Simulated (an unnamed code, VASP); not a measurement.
## Two plane-wave programs on C

INCAR

```
PREC     = Accurate       # precision mode
ENCUT    = 910            # plane-wave cutoff, eV
EDIFF    = 1E-6           # SCF threshold, eV
ISMEAR   = 0              # smearing method
SIGMA    = 0.05           # smearing width, eV
LREAL    = F              # projectors in reciprocal space
LASPH    = T              # aspherical terms in the spheres
NELM     = 120            # most SCF steps
ALGO     = Normal         # electronic algorithm
ISIF     = 2              # what is computed and relaxed
LWAVE    = F              # write WAVECAR
LCHARG   = T              # write CHGCAR
LELF     = T              # ELF
LVHAR    = T            
NBANDS   = 11             # bands
GGA_COMPAT= F
```

Contents of KPOINTS:

```
regular mesh
0
Gamma
  12 12 12
```

The input POSCAR:

```
C
1.0
    0.0000000000      1.7514817382      1.7514817382
    1.7514817382      0.0000000000      1.7514817382
    1.7514817382      1.7514817382      0.0000000000
C
2
Direct
    0.5000000000      0.5000000000      0.5000000000
    0.7500000000      0.7500000000      0.7500000000
```

Input for the unnamed code:

```yaml
crystal:
  lattice:
    - [0.0, 1.7514817382, 1.7514817382]
    - [1.7514817382, 0.0, 1.7514817382]
    - [1.7514817382, 1.7514817382, 0.0]
  atoms:
    - { symbol: C, position: [0.5, 0.5, 0.5] }
    - { symbol: C, position: [0.75, 0.75, 0.75] }
basis:
  ecutwfc: 520.0
kpoints:
  mp_grid: { grid: [12, 12, 12] }
hamiltonian:
  xc: lda
  pseudopotentials: { kind: paw, paw: { folder: soft_1 } }
scf:
  occupations: { method: gaussian, width: 0.05 }
output:
  forces: true
  stress: true
  eigenvalues: true
  write_density: true
  write_potential: true
  elf: true
  volumetric_format: npy
```

Alike in both runs: task single point; functional LDA; k mesh 12 × 12 × 12; occupations gaussian, width 0.05 eV; no spin polarisation.

|  | VASP | unnamed code |
| --- | --- | --- |
| version | VASP 6.6.1 | unnamed code |
| potentials or method | VASP PAW LDA potentials, release 64 (C_h), cutoff 910 eV | scalar-relativistic, plane waves, PAW |
| valence electrons in the cell | 8 | 8 |

```tsv
	VASP	unnamed code	unnamed code less VASP
gap on the k mesh at the Fermi level (eV)	4.26	4.27	+0.006
least direct gap on the mesh (eV)	5.70	5.69	-0.003
```

LDA's correlation is that of Perdew and Zunger in VASP and of Perdew and Wang (1992) in the unnamed code.

Noted on VASP's run: the cutoff is short for stress, so the pressure is rough.

Run times:

- unnamed code: 0.78 s of wall time on 1 thread of an Arm Neoverse V2, started by `dft run input.yaml --threads 1 --pin off --max-ram 2048MiB --backend cpu --events-out ev --progress --plain --runs-dir out`.

Each run was timed once on a host shared with other jobs, which can slow it. A run may also have computed things that aren't shown. The unnamed code was a development build. These times show the scale of the cost.
